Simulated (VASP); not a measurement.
# Al5CrN6 (P4/mmm) in VASP: notebook

Al5CrN6 is run at these levels: PBE; tasks: single point.

All numbers are computed with VASP 6.6.1; they aren't measurements. Logs are shortened: lines on timing, memory, paths and dates and some standing lists are left out, and cuts for length are marked.

## (1) The cell of the first run

Symmetry: P4/mmm, No. 123, tetragonal system. Conventional cell: a = 2.896 Å, b = 2.896 Å, c = 12.262 Å, α = 90.00°, β = 90.00°, γ = 90.00°. Al (site symmetry 4mm) has 6 N at 2.04 to 2.06 Å within 2.7 Å. Within 2.7 Å of Al (site symmetry 4mm) lie 6 N at 2.02 to 2.05 Å. Al (site symmetry 4/mmm) has 6 N at 2.03 to 2.05 Å within 2.7 Å. Cr (site symmetry 4/mmm) has 6 N at 2.05 to 2.08 Å within 2.7 Å. Within 2.7 Å of N (site symmetry 4/mmm) lie 4 Cr at 2.05 Å and 2 Al at 2.06 Å. N (site symmetry 4mm) has 5 Al at 2.02 to 2.05 Å and 1 Cr at 2.08 Å within 2.7 Å. Within 2.7 Å of N (site symmetry 4mm) lie 6 Al at 2.03 to 2.05 Å. Within 2.7 Å of N (site symmetry 4/mmm) lie 6 Al at 2.02 to 2.05 Å.

## (2) Single point, PBE, collinear spin, ferromagnetic start

Input file INCAR:

```
SYSTEM = Al5CrN6
  PREC = Accurate
  ENCUT = 600
  EDIFF = 1E-6
  ISMEAR = 0
  SIGMA = 0.1
  LREAL = .FALSE.
  LASPH = .TRUE.
  NELM = 200
  ALGO = Normal
  ISIF = 2
  LWAVE = .FALSE.
  LCHARG = .TRUE.
  ISPIN = 2
  MAGMOM = 0 0 0 0 0 3 0 0 0 0 0 0
  LORBIT = 11
  LMAXMIX = 4
  GGA = PE
  LELF = .TRUE.
  LVHAR = .TRUE.
  NBANDS = 44
  GGA_COMPAT = .FALSE.
```

Input file KPOINTS:

```
regular mesh
0
G
  6 6 2
  0 0 0
```

Input file POSCAR:

```
Al5CrN6
1.0
    2.8958227587      0.0000000000      0.0000000000
    0.0000000000      2.8958227587      0.0000000000
    0.0000000000      0.0000000000     12.2617691768
Al Cr N
5 1 6
Direct
    0.0000000000      0.0000000000      0.8319503367
    0.0000000000      0.0000000000      0.1680496633
    0.5000000000      0.5000000000      0.3348872697
    0.0000000000      0.0000000000      0.5000000000
    0.5000000000      0.5000000000      0.6651127303
    0.5000000000      0.5000000000      0.0000000000
    0.0000000000      0.0000000000      0.0000000000
    0.5000000000      0.5000000000      0.1698910021
    0.0000000000      0.0000000000      0.3346300642
    0.5000000000      0.5000000000      0.5000000000
    0.0000000000      0.0000000000      0.6653699358
    0.5000000000      0.5000000000      0.8301089979
```

Potentials or basis: VASP PAW PBE potentials, release 64 (Al, Cr_pv, N).

The run is started by

```console
cat potpaw_PBE.64/Al/POTCAR potpaw_PBE.64/Cr_pv/POTCAR potpaw_PBE.64/N/POTCAR > POTCAR
mpirun -np 1 vasp_std > vasp.out
```

OUTCAR:

```text
SYSTEM = Al5CrN6
   PREC = Accurate
   ENCUT = 600
   EDIFF = 1E-6
   ISMEAR = 0
   LREAL = .FALSE.
   LASPH = .TRUE.
   NELM = 200
   ISIF = 2
   ISPIN = 2
   LORBIT = 11
   GGA = PE

 ion  position               nearest neighbor table
   1  0.000  0.000  0.832-  11 2.04  12 2.05  12 2.05  12 2.05  12 2.05   7 2.06   5 2.89   5 2.89
                             5 2.89   5 2.89   6 2.90   6 2.90   6 2.90   6 2.90
   2  0.000  0.000  0.168-   9 2.04   8 2.05   8 2.05   8 2.05   8 2.05   7 2.06   3 2.89   3 2.89
                             3 2.89   3 2.89   6 2.90   6 2.90   6 2.90   6 2.90
   3  0.500  0.500  0.335-   8 2.02  10 2.02   9 2.05   9 2.05   9 2.05   9 2.05   4 2.88   4 2.88
                             4 2.88   4 2.88   2 2.89   2 2.89   2 2.89   2 2.89
   4  0.000  0.000  0.500-   9 2.03  11 2.03  10 2.05  10 2.05  10 2.05  10 2.05   5 2.88   5 2.88
                             3 2.88   5 2.88   3 2.88   3 2.88   5 2.88   3 2.88
   5  0.500  0.500  0.665-  12 2.02  10 2.02  11 2.05  11 2.05  11 2.05  11 2.05   4 2.88   4 2.88
                             4 2.88   4 2.88   1 2.89   1 2.89   1 2.89   1 2.89
   6  0.500  0.500  0.000-   7 2.05   7 2.05   7 2.05   7 2.05  12 2.08   8 2.08   2 2.90   2 2.90
                             1 2.90   2 2.90   1 2.90   1 2.90   2 2.90   1 2.90
   7  0.000  0.000  0.000-   6 2.05   6 2.05   6 2.05   6 2.05   1 2.06   2 2.06
   8  0.500  0.500  0.170-   3 2.02   2 2.05   2 2.05   2 2.05   2 2.05   6 2.08
   9  0.000  0.000  0.335-   4 2.03   2 2.04   3 2.05   3 2.05   3 2.05   3 2.05
  10  0.500  0.500  0.500-   3 2.02   5 2.02   4 2.05   4 2.05   4 2.05   4 2.05
  11  0.000  0.000  0.665-   4 2.03   1 2.04   5 2.05   5 2.05   5 2.05   5 2.05
  12  0.500  0.500  0.830-   5 2.02   1 2.05   1 2.05   1 2.05   1 2.05   6 2.08

  LATTYP: Found a simple tetragonal cell.
 ALAT       =     2.8958227587
 C/A-ratio  =     4.2342954658

  Lattice vectors:

 A1 = (   2.8958227587,   0.0000000000,   0.0000000000)
 A2 = (   0.0000000000,   2.8958227587,   0.0000000000)
 A3 = (   0.0000000000,   0.0000000000,  12.2617691768)

Analysis of symmetry for initial positions (statically):
=====================================================================
 Subroutine PRICEL returns:
 Original cell was already a primitive cell.

 Routine SETGRP: Setting up the symmetry group for a
 simple tetragonal supercell.

 Subroutine GETGRP returns: Found 16 space group operations
 (whereof 16 operations were pure point group operations)
 out of a pool of 16 trial point group operations.

The static configuration has the point symmetry D_4h.

Analysis of symmetry for dynamics (positions and initial velocities):
=====================================================================
 Subroutine PRICEL returns:
 Original cell was already a primitive cell.

 Routine SETGRP: Setting up the symmetry group for a
 simple tetragonal supercell.

 Subroutine GETGRP returns: Found 16 space group operations
 (whereof 16 operations were pure point group operations)
 out of a pool of 16 trial point group operations.

The dynamic configuration has the point symmetry D_4h.

Analysis of structural, dynamic, and magnetic symmetry:
=====================================================================
 Subroutine PRICEL returns:
 Original cell was already a primitive cell.

 Routine SETGRP: Setting up the symmetry group for a
 simple tetragonal supercell.

 Subroutine GETGRP returns: Found 16 space group operations
 (whereof 16 operations were pure point group operations)
 out of a pool of 16 trial point group operations.

The overall configuration has the point symmetry D_4h.

 Subroutine INISYM returns: Found 16 space group operations
 (whereof 16 operations are pure point group operations),
 and found     1 'primitive' translations

----------------------------------------------------------------------------------------

                                     Primitive cell

  volume of cell :     102.8246

  direct lattice vectors                    reciprocal lattice vectors
     2.895822759  0.000000000  0.000000000     0.345325002  0.000000000  0.000000000
     0.000000000  2.895822759  0.000000000     0.000000000  0.345325002  0.000000000
     0.000000000  0.000000000 12.261769177     0.000000000  0.000000000  0.081554300

  length of vectors
     2.895822759  2.895822759 12.261769177     0.345325002  0.345325002  0.081554300

  position of ions in fractional coordinates (direct lattice)
     0.000000000  0.000000000  0.831950337
     0.000000000  0.000000000  0.168049663
     0.500000000  0.500000000  0.334887270
     0.000000000  0.000000000  0.500000000
     0.500000000  0.500000000  0.665112730
     0.500000000  0.500000000  0.000000000
     0.000000000  0.000000000  0.000000000
     0.500000000  0.500000000  0.169891002
     0.000000000  0.000000000  0.334630064
     0.500000000  0.500000000  0.500000000
     0.000000000  0.000000000  0.665369936
     0.500000000  0.500000000  0.830108998

  ion indices of the primitive-cell ions
   primitive index   ion index
                 1           1
                 2           2
[... 59 lines left out ...]
   k-points           NKPTS =     20   k-points in BZ     NKDIM =     20   number of bands    NBANDS=     44
   number of dos      NEDOS =    301   number of ions     NIONS =     12
   total plane-waves  NPLWV =  56448
   dimension x,y,z NGX =    24 NGY =   24 NGZ =   98
   dimension x,y,z NGXF=    48 NGYF=   48 NGZF=  196
   ions per type =               5   1   6
   NGX,Y,Z   is equivalent  to a cutoff of  13.78, 13.78, 13.29 a.u.
   NGXF,Y,Z  is equivalent  to a cutoff of  27.56, 27.56, 26.57 a.u.
 SYSTEM =  Al5CrN6
   PREC   = accura    normal or accurate (medium, high low for compatibility)
   ISTART =      0    job   : 0-new  1-cont  2-samecut
   ICHARG =      2    charge: 1-file 2-atom 10-const
   ISPIN  =      2    spin polarized calculation?
   LNONCOLLINEAR =      F non collinear calculations
   LSORBIT =      F    spin-orbit coupling
   LASPH  =      T    aspherical Exc in radial PAW
   ENCUT  =  600.0 eV  44.10 Ry    6.64 a.u.   5.78  5.78 24.49*2*pi/ulx,y,z
   NELM   =    200;   NELMIN=  2; NELMDL= -5     # of ELM steps
   EDIFF  = 0.1E-05   stopping-criterion for ELM
   LREAL  =      F    real-space projection
   EDIFFG = 0.1E-04   stopping-criterion for IOM
   NSW    =      0    number of steps for IOM
   IBRION =     -1    ionic relax: 0-MD 1-quasi-New 2-CG
   NFREE  =      0    steps in history (QN), initial steepest desc. (CG)
   ISIF   =      2    stress and relaxation
   ISYM   =      2    0-nonsym 1-usesym 2-fastsym
   POTIM  = 0.5000    time-step for ionic-motion
   TEBEG  =    0.0;   TEEND  =   0.0 temperature during run
   PSTRESS=    0.0 pullay stress
   NELECT =      57.0000    total number of electrons
   NUPDOWN=      -1.0000    fix difference up-down
   EMIN   =  10.00;   EMAX   =-10.00  energy-range for DOS
   EFERMI =   0.00;   METHOD = LEGACY
   ISMEAR =     0;   SIGMA  =   0.10  broadening in eV -4-tet -1-fermi 0-gaus
   EFERMI_NEDOS =   21; number of points for ismear=-14 and -15
   IALGO  =     38    algorithm
   IMIX   =      4    mixing-type and parameters
     AMIX     =   0.40;   BMIX     =  1.00
     AMIX_MAG =   1.60;   BMIX_MAG =  1.00
  volume/ion in A,a.u.               =       8.57        57.82
  Fermi-wavevector in a.u.,A,eV,Ry     =   1.344830  2.541360 24.607061  1.808568
  Thomas-Fermi vector in A             =   2.472792
   LORBIT       =     11    0 simple, 1 ext, 2 COOP (PROOUT), +10 PAW based schemes
   GGA     = PE    functional components
   LHFCALC =     F    Hartree Fock is set to
   AEXX    =    0.0000 exact exchange contribution
   IVDW    =     0    specifies the selected vdW correction
   LEPSILON=     F    determine dielectric tensor
   LRPA    =     F    only Hartree local field effects (RPA)
 spin polarized calculation
 Gauss-broadening in eV      SIGMA  =   0.10
  energy-cutoff  :      600.00
  volume of cell :      102.82
 maximum number of plane-waves:      3496
 NGX is ok and might be reduce to    24
   NGX = 11   NGY = 11   NGZ = 49

 number of electron      56.9999987 magnetization       2.9443244

 Free energy of the ion-electron system (eV)
  ---------------------------------------------------
  ext. energy  EPLUGINS =         0.00000000
  ---------------------------------------------------
  free energy    TOTEN  =       -91.19662832 eV

  energy without entropy =      -91.19228583  energy(sigma->0) =      -91.19445707

 E-fermi :  10.8262     XC(G=0): -12.3529

 val. band max:       10.8238855872   @ k =   0.5000   0.0000   0.5000
 cond. band min:      11.0394691614   @ k =   0.1667   0.0000   0.0000
 fundamental gap:      0.2155835743
 Fermi energy:        10.8261610601

 spin component 1

 k-point     1 :       0.0000    0.0000    0.0000
  band No.  band energies     occupation
      1     -33.6708      1.00000
      2     -33.5572      1.00000
      3     -33.5572      1.00000
      4      -7.6651      1.00000
      5      -6.9986      1.00000
      6      -6.7148      1.00000
[... 849 lines left out ...]
     39      16.4421      0.00000
     40      17.1581      0.00000
 Fermi energy:        10.8261610601

 spin component 2

 k-point     1 :       0.0000    0.0000    0.0000
  band No.  band energies     occupation
      1     -30.8627      1.00000
      2     -30.8237      1.00000
      3     -30.8237      1.00000
      4      -7.6423      1.00000
      5      -6.9743      1.00000
      6      -6.6246      1.00000
[... 849 lines left out ...]
     39      17.1959      0.00000
     40      18.1929      0.00000
 [bands above 40 left out]

------------------------ aborting loop because EDIFF is reached ----------------------------------------

  FORCE on cell =-STRESS in cart. coord.  units (eV):
  Direction    XX          YY          ZZ          XY          YZ          ZX
  --------------------------------------------------------------------------------------
  -------------------------------------------------------------------------------------
  Total       -0.1779137     -0.1779137     -0.2407263      0.0000000      0.0000000     -0.0000000
  in kB       -2.7721890     -2.7721890     -3.7509137      0.0000000      0.0000000     -0.0000000
  external PRESSURE =      -3.0984305 kB  Pullay stress =       0.0000000 kB

 VOLUME and BASIS-vectors are now :
 -----------------------------------------------------------------------------
  energy-cutoff  :      600.00
  volume of cell :      102.82
      direct lattice vectors                 reciprocal lattice vectors
     2.895822759  0.000000000  0.000000000     0.345325002  0.000000000  0.000000000
     0.000000000  2.895822759  0.000000000     0.000000000  0.345325002  0.000000000
     0.000000000  0.000000000 12.261769177     0.000000000  0.000000000  0.081554300

 POSITION                                       TOTAL-FORCE (eV/Angst)
 -----------------------------------------------------------------------------------
      0.00000      0.00000     10.20118         0.000000      0.000000      0.002523
      0.00000      0.00000      2.06059        -0.000000      0.000000     -0.002523
      1.44791      1.44791      4.10631         0.000000     -0.000000     -0.001513
      0.00000      0.00000      6.13088         0.000000     -0.000000     -0.000000
      1.44791      1.44791      8.15546         0.000000      0.000000      0.001513
      1.44791      1.44791      0.00000         0.000000     -0.000000     -0.000000
      0.00000      0.00000      0.00000         0.000000     -0.000000     -0.000000
      1.44791      1.44791      2.08316         0.000000      0.000000      0.024804
      0.00000      0.00000      4.10316         0.000000      0.000000      0.000749
      1.44791      1.44791      6.13088         0.000000     -0.000000     -0.000000
      0.00000      0.00000      8.15861         0.000000      0.000000     -0.000749
      1.44791      1.44791     10.17860         0.000000     -0.000000     -0.024804
 -----------------------------------------------------------------------------------
    total drift:                                0.000000     -0.000000     -0.000000

  FREE ENERGIE OF THE ION-ELECTRON SYSTEM (eV)
  ---------------------------------------------------
  free  energy   TOTEN  =       -91.1966283167 eV

  energy  without entropy=      -91.1922858313  energy(sigma->0) =      -91.19445707

 total charge

# of ion       s       p       d       tot
------------------------------------------
    1        0.314   0.381   0.000   0.694
    2        0.314   0.381   0.000   0.694
    3        0.314   0.390   0.000   0.705
    4        0.314   0.391   0.000   0.705
    5        0.314   0.390   0.000   0.705
    6        0.305   6.376   4.204  10.885
    7        1.228   2.550   0.000   3.778
    8        1.219   2.598   0.000   3.817
    9        1.216   2.619   0.000   3.835
   10        1.216   2.623   0.000   3.839
   11        1.216   2.619   0.000   3.835
   12        1.219   2.598   0.000   3.817
--------------------------------------------------
tot          9.188  23.917   4.204  37.309

 magnetization (x)

# of ion       s       p       d       tot
------------------------------------------
    1        0.006   0.001   0.000   0.008
    2        0.006   0.001   0.000   0.008
    3       -0.000  -0.001   0.000  -0.001
    4        0.000   0.000   0.000   0.001
    5       -0.000  -0.001   0.000  -0.001
    6        0.021   0.022   2.647   2.690
    7       -0.003   0.030   0.000   0.026
    8       -0.000   0.010   0.000   0.010
    9        0.000   0.003   0.000   0.003
   10        0.000   0.001   0.000   0.001
   11        0.000   0.003   0.000   0.003
   12       -0.000   0.010   0.000   0.010
--------------------------------------------------
tot          0.031   0.079   2.647   2.757
```

Wall time 6.2 min (1 thread of Intel Xeon 8259CL, shared host); peak memory 0.37 GiB.

Results:

```
Free energy                                           : -91.1966 eV
Pressure                                              : -0.3 GPa
Largest force                                         : 0.025 eV/Å
Net moment                                            : 2.94 μB per cell
Site moments                                          : Al +0.01, -0.00, +0.00 (each value once); Cr +2.69; N +0.03, +0.01, +0.00 (each value once) μB
Valence electrons inside the program's atomic spheres : Al 0.69, 0.70 (each value once); Cr 10.88; N 3.78, 3.82, 3.83, 3.84 (each value once)
```

Forces on the atoms (eV/Å):
```
Al   0.000  0.000  0.003
Al   0.000  0.000 -0.003
Al   0.000  0.000 -0.002
Al   0.000  0.000  0.000
Al   0.000  0.000  0.002
Cr   0.000  0.000  0.000
N    0.000  0.000  0.000
N    0.000  0.000  0.025
N    0.000  0.000  0.001
N    0.000  0.000  0.000
N    0.000  0.000 -0.001
N    0.000  0.000 -0.025
```

Caveat: the k points lie up to 0.36 Å⁻¹ apart; a cell with one magnetic atom can't hold antiferromagnetic order, which such compounds often take. With open d or f shells a metallic result of PBE can be an artefact of self-interaction; +U or a hybrid may open a gap.

(Continued in part 2 of 2.)
